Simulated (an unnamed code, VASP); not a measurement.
## BN in VASP and in the unnamed code

Contents of POSCAR:

```
BN
1.0
    2.5439499996      0.0000000000      0.0000000000
   -1.2719749998      2.2031253256      0.0000000000
    0.0000000000      0.0000000000      4.0395027278
B N
2 2
Direct
    0.3333333333      0.6666666667     -0.0003699905
    0.6666666667      0.3333333333      0.4996300095
    0.3333333333      0.6666666667      0.3753699905
    0.6666666667      0.3333333333      0.8753699905
```

The input INCAR.step1:

```
SYSTEM = BN
PREC = Accurate
ENCUT = 1460
ISMEAR = 0
SIGMA = 0.01
LREAL = .False.
LASPH = .True.
NELM = 120
NBANDS = 16
GGA = PE
ALGO = Normal
EDIFF = 1E-5
LWAVE = .True.
LCHARG = .False.
GGA_COMPAT = .False.
```

File INCAR.step2:

```
SYSTEM = BN
PREC = Accurate
ENCUT = 1460
EDIFF = 1E-6
ISMEAR = 0
SIGMA = 0.01
LREAL = .False.
LASPH = .True.
NELM = 120
ALGO = Normal
ISIF = 2
LWAVE = .False.
LCHARG = .True.
METAGGA = R2SCAN
LMIXTAU = .True.
LELF = .True.
LVHAR = .True.
NBANDS = 16
ISTART = 1
GGA_COMPAT = .False.
```

Contents of KPOINTS:

```
regular mesh
0
Gamma
  12 12 6
  0 0 0
```

Input for the unnamed code:

```yaml
crystal:
  lattice:
    - [2.5439499996, 0.0, 0.0]
    - [-1.2719749998, 2.2031253256, 0.0]
    - [0.0, 0.0, 4.0395027278]
  atoms:
    - { symbol: B, position: [0.3333333333, 0.6666666667, -0.0003699905] }
    - { symbol: B, position: [0.6666666667, 0.3333333333, 0.4996300095] }
    - { symbol: "N", position: [0.3333333333, 0.6666666667, 0.3753699905] }
    - { symbol: "N", position: [0.6666666667, 0.3333333333, 0.8753699905] }
kpoints:
  mp_grid: { grid: [12, 12, 6] }
  band_path:
    path:
      - [0.0, 0.0, 0.0]
      - [0.5, 0.0, 0.0]
      - [0.3333333333, 0.3333333333, 0.0]
      - [0.0, 0.0, 0.5]
      - [0.5, 0.0, 0.5]
      - [0.3333333333, 0.3333333333, 0.5]
      - [0.1, 0.0, 0.0]
    npoints: 1
hamiltonian:
  xc: r2scan
scf:
  occupations: { method: fixed }
  n_extra_bands: 5
output:
  forces: true
  stress: true
  eigenvalues: true
```

Change from the starting cell: uniaxial_z strain -4.0%.

Alike in both runs: task single point; functional r2SCAN; k mesh 12 × 12 × 6; no spin polarisation.

|  | VASP | unnamed code |
| --- | --- | --- |
| version | VASP 6.6.1 | unnamed code |
| potentials or method | VASP PAW PBE potentials, release 64 (B_h, N_h) | plane waves, PAW |
| plane-wave cutoff (eV) | 1460 | 500 |
| occupations | gaussian, width 0.01 eV | fixed |
| valence electrons in the cell | 16 | 16 |

The unnamed code gave:

| Item | Value |
| --- | --- |
| gap on the k mesh at the Fermi level (eV) | 5.92 |
| pressure (GPa) | 18.2 |
| traceless stress, the component that is largest in VASP (GPa) | 30.68 |

Task: What did VASP give for the same quantities?

Result: gap on the k mesh at the Fermi level (eV): 5.91; pressure (GPa): 17.7; traceless stress, the component that is largest in VASP (GPa): 30.76.

VASP's potentials were made for PBE, not for r2SCAN.

How long it took:

- unnamed code: 2.2 s of wall time on 2 threads of an AMD EPYC 7R13 (Zen 3), started by `dft run input.yaml --threads 2 --pin off --max-ram 20275MiB --backend cpu --events-out ev --progress --plain --runs-dir out`.

Each time is that of a single run on a shared host, so it is rough. A run may also have computed things that aren't shown. The unnamed code was a development build.
